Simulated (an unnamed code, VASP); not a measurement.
## Two plane-wave programs on Sb

```xyz
1
Lattice="0.0000 3.2720 3.2720 3.2720 0.0000 3.2720 3.2720 3.2720 0.0000" Properties=species:S:1:pos:R:3 pbc="T T T"
Sb    0.0000    0.0000    0.0000
```

Alike in both runs: task relaxation of cell and atoms; functional PBE; k mesh 6 × 6 × 6; occupations gaussian, width 0.1 eV; no spin polarisation.

|  | VASP | unnamed code |
| --- | --- | --- |
| version | VASP 6.6.1 | unnamed code |
| potentials or method | VASP PAW PBE potentials, release 64 (Sb), cutoff 500 eV | scalar-relativistic, plane waves, PAW |
| valence electrons in the cell | 5 | 15 |

```csv
,VASP,unnamed code,unnamed code less VASP
"gap on the k mesh at the Fermi level, each at its own relaxed structure (eV)",none,none,-
relaxed volume (Å³/atom),27.40,27.53,+0.130
relaxed cell length with the largest relative difference (Å),3.384,3.389,+0.0054
```

A gap of «none» marks a metal or a gap that the smearing closes. VASP's potentials hold 5 valence electrons a cell and the unnamed code's 15, so a difference there can come from the potentials and not from the codes.

Neither program's run includes spin-orbit coupling. Noted on VASP's run: the volume moved by over 15 %.

Time and hardware:

|  | VASP | unnamed code |
| --- | --- | --- |
| wall time | not given | 4.3 s |
| run on | 1 core | 2 threads |
| processor | Intel Xeon 6975P-C | Arm Neoverse V2 |
| launch command | `mpirun -np 1 vasp_std > vasp.out` | `dft run input.yaml --threads 2 --pin off --max-ram 5120MiB --backend cpu --events-out ev --progress --plain --runs-dir out` |

Each run was timed once on a shared host, so it is rough. The unnamed code's time covers its whole relaxation, of 10 steps. The unnamed code was a development build.
